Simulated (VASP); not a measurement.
Mo, 32 atoms in the cell. The structure is cubic, space group Im-3m (No. 229). The conventional cell has a = 3.161 Å, b = 3.161 Å, c = 3.161 Å, α = 90.00°, β = 90.00°, γ = 90.00°. Mo (site symmetry m-3m) has 14 Mo at 2.74 to 3.16 Å within 3.6 Å. 

| Item | Value |
| --- | --- |
| Program | VASP 6.6.1 |
| Task | single point |
| Functional | PBE |
| Potentials or basis | VASP PAW PBE potentials, release 64 (Mo_sv) |
| Cutoff | 520 eV |
| k mesh | 6 × 6 × 6 |
| Occupations | gaussian, width 0.1 eV |
| Spin | no spin polarisation |
| Dipole correction | no |
| Further INCAR settings | LREAL = Auto; ALGO = Normal; EDIFF = 1e-06; NBANDS = 246 |

Potentials or basis: VASP PAW PBE potentials, release 64 (Mo_sv).

Run with:

```bash
$ cat potpaw_PBE.64/Mo_sv/POTCAR > POTCAR
$ mpirun -np 1 vasp_std > vasp.out
```

Hardware: 1 × NVIDIA H100 80GB with 1 thread of AMD EPYC 7R13 Processor (Zen 3), with other jobs on the host.

Task: How long does it take, and how much memory?

Result: Run time: 4.8 min on 1 × NVIDIA H100 80GB with 1 thread of AMD EPYC 7R13 Processor (Zen 3) (shared host), peak memory 2.3 GiB. Counts: scf iterations 13, k points 16.
